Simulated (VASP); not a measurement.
# TbGa2O3 (P4/mmm) in VASP: a series of runs, part 2 of 2

VASP 6.6.1. Earlier steps stand in the parts before.

## 4. Single point, PBE

This run uses another cell than the first one, of 14.33 Å³/atom.

INCAR

```
SYSTEM = TbGa2O3
PREC = Accurate
ENCUT = 600
EDIFF = 1E-6
ISMEAR = 0
SIGMA = 0.2
LREAL = .FALSE.
LASPH = .TRUE.
NELM = 200
ALGO = Normal
ISIF = 2
LWAVE = .FALSE.
LCHARG = .FALSE.
GGA = PE
NBANDS = 40
GGA_COMPAT = .FALSE.
LMAXMIX = 6
```

KPOINTS

```
regular mesh
0
G
  4 4 3
  0 0 0
```

POSCAR

```
TbGa2O3
1.0
    3.2019695775      0.0000000000      0.0000000000
    0.0000000000      3.2019695775      0.0000000000
    0.0000000000      0.0000000000      8.3861637183
Tb Ga O
1 2 3
Direct
    0.5000000000      0.5000000000      0.5000000000
    0.0000000000      0.0000000000      0.1558966624
    0.0000000000      0.0000000000      0.8441033376
    0.5000000000      0.5000000000      0.2228473316
    0.5000000000      0.5000000000      0.7771526684
    0.0000000000      0.0000000000      0.5000000000
```

Potentials or basis: VASP PAW PBE potentials, release 64 (Tb, Ga_d, O).

The run is started by

```bash
$ cat potpaw_PBE.64/Tb/POTCAR potpaw_PBE.64/Ga_d/POTCAR potpaw_PBE.64/O/POTCAR > POTCAR
$ mpirun -np 1 vasp_std > vasp.out
```

It took 3.8 min on 1 thread of Intel Xeon (Emerald Rapids), shared host; peak memory 0.26 GiB.

Results (log left out):

| Property | Result |
| --- | --- |
| Free energy | -35.3049 eV |
| Pressure | -0.3 GPa |
| Largest force | 0.434 eV/Å |
| Band gap on the k mesh | zero (an odd number of electrons rules out a gap without spin polarisation) |

Forces in eV/Å, atoms in the order of the input:
```
Tb   0.000  0.000  0.000
Ga   0.000  0.000  0.145
Ga   0.000  0.000 -0.145
O    0.000  0.000 -0.434
O    0.000  0.000  0.434
O    0.000  0.000  0.000
```

Stress tensor (GPa, compression positive):
```
-1.36  0.00  0.00
 0.00 -1.36  0.00
 0.00  0.00  1.77
```

Levels at points of the mesh, in eV from the Fermi level:
| k point | band 29 | band 30 | band 31 | band 32 | band 33 | band 34 | band 35 | band 36 |
| --- | --- | --- | --- | --- | --- | --- | --- | --- |
| (0.00, 0.00, 0.00) | -0.13 | -0.08 | -0.05 | -0.05 | 0.20 | 0.58 | 0.58 | 0.64 |
| (0.50, 0.00, 0.00) | -0.15 | -0.14 | -0.09 | -0.07 | 0.03 | 0.09 | 0.94 | 1.87 |
| (0.50, 0.50, 0.00) | -0.17 | -0.17 | 0.05 | 0.05 | 0.09 | 0.11 | 0.16 | 2.12 |

Caveat: the k points lie up to 0.49 Å⁻¹ apart, too coarse for converged energies and pressures of a metal; spin-orbit coupling is left out, which moves the levels of the heavy elements; an odd number of electrons without spin polarisation forces a metal; a magnetic or distorted state may lie lower; the run has no spin polarisation; semilocal functionals describe open f shells poorly, which spoils levels, moments and volumes. With open d or f shells a metallic result of PBE can be an artefact of self-interaction; +U or a hybrid may open a gap.

## 5. Single point, PBE

This run uses another cell than the first one, of 15.99 Å³/atom.

INCAR

```
SYSTEM = TbGa2O3
  PREC = Accurate
  ENCUT = 600
  EDIFF = 1E-6
  ISMEAR = 0
  SIGMA = 0.2
  LREAL = .FALSE.
  LASPH = .TRUE.
  NELM = 200
  ALGO = Normal
  ISIF = 2
  LWAVE = .FALSE.
  LCHARG = .FALSE.
  GGA = PE
  NBANDS = 40
  GGA_COMPAT = .FALSE.
  LMAXMIX = 6
```

KPOINTS

```
Automatic mesh
0
G
  4 4 3
  0 0 0
```

POSCAR

```
TbGa2O3
1.0
    4.0501083173      0.0000000000      0.0000000000
    0.0000000000      4.0501083173      0.0000000000
    0.0000000000      0.0000000000      5.8473118975
Tb Ga O
1 2 3
Direct
    0.5000000000      0.5000000000      0.5000000000
    0.5000000000      0.5000000000      0.0000000000
    0.0000000000      0.0000000000      0.0000000000
    0.0000000000      0.0000000000      0.5000000000
    0.5000000000      0.0000000000      0.0000000000
    0.0000000000      0.5000000000      0.0000000000
```

The run is started by

```bash
$ cat potpaw_PBE.64/Tb/POTCAR potpaw_PBE.64/Ga_d/POTCAR potpaw_PBE.64/O/POTCAR > POTCAR
$ mpirun -np 1 vasp_std > vasp.out
```

Run time: 2.3 min. Hardware: 1 thread of Intel Xeon (Emerald Rapids), shared host; peak memory 0.26 GiB.

The run converged. Its results:

* Free energy: -31.4294 eV
* Pressure: 0.1 GPa
* Band gap on the k mesh: zero (an odd number of electrons rules out a gap without spin polarisation)

Stress tensor (GPa, compression positive):
```
 0.80  0.00  0.00
 0.00  0.80  0.00
 0.00  0.00 -1.28
```

Levels at points of the mesh, in eV from the Fermi level:
| k point | band 30 | band 31 | band 32 | band 33 | band 34 | band 35 | band 36 | band 37 |
| --- | --- | --- | --- | --- | --- | --- | --- | --- |
| (0.00, 0.00, 0.00) | -0.08 | -0.05 | -0.01 | -0.01 | 0.10 | 0.10 | 1.72 | 1.89 |
| (0.50, 0.00, 0.00) | -0.10 | -0.04 | -0.03 | -0.03 | -0.01 | 0.98 | 2.36 | 3.08 |
| (0.50, 0.50, 0.00) | -0.04 | -0.03 | -0.03 | -0.01 | 1.02 | 1.43 | 2.77 | 2.83 |

Caveat: the k points lie up to 0.39 Å⁻¹ apart, too coarse for converged energies and pressures of a metal; spin-orbit coupling is left out, which moves the levels of the heavy elements; an odd number of electrons without spin polarisation forces a metal; a magnetic or distorted state may lie lower; the run has no spin polarisation; semilocal functionals describe open f shells poorly, which spoils levels, moments and volumes. With open d or f shells a metallic result of PBE can be an artefact of self-interaction; +U or a hybrid may open a gap.

## 6. Summary

| task | potentials or basis | cell | k mesh | smearing | gap on the mesh (eV) | pressure (GPa) | largest force (eV/Å) |
| --- | --- | --- | --- | --- | --- | --- | --- |
| relaxation of shape and atoms at fixed volume | VASP PAW PBE potentials, release 64 (Tb_3, Ga_d, O), 4f in core | relaxed from a = 3.234, b = 3.234, c = 8.468 Å, 6 atoms, atomic positions A | 10 × 10 × 4 | gaussian 0.1 eV | none | -2.3 | 0.01 |
| relaxation of shape and atoms at fixed volume | VASP PAW PBE potentials, release 64 (Tb_3, Ga_d, O), 4f in core | relaxed from a = 3.256, b = 3.256, c = 8.598 Å, 6 atoms, atomic positions B | 10 × 10 × 4 | gaussian 0.1 eV | none | -4.6 | 0.01 |
| single point | VASP PAW PBE potentials, release 64 (Tb, Ga_d, O) | a = 3.202, b = 3.202, c = 8.386 Å, 6 atoms, atomic positions C | 4 × 4 × 3 | gaussian 0.2 eV | none | -0.3 | 0.43 |
| single point | VASP PAW PBE potentials, release 64 (Tb, Ga_d, O) | a = 4.050, b = 4.050, c = 5.847 Å, 6 atoms, atomic positions D | 4 × 4 × 3 | gaussian 0.2 eV | none | 0.1 | - |

Alike in all rows: level PBE; no spin polarisation; cutoff (eV) 600.

Caveats: some runs use coarse meshes; spin-orbit coupling is left out, which moves the levels of the heavy elements; an odd number of electrons without spin polarisation forces a metal; a magnetic or distorted state may lie lower; the run has no spin polarisation; the 4f electrons are frozen in the core, so they carry no moment and show no levels (at least some runs); semilocal functionals describe open f shells poorly, which spoils levels, moments and volumes (at least some runs).

Absolute energies hang on the potentials; compare differences alone.
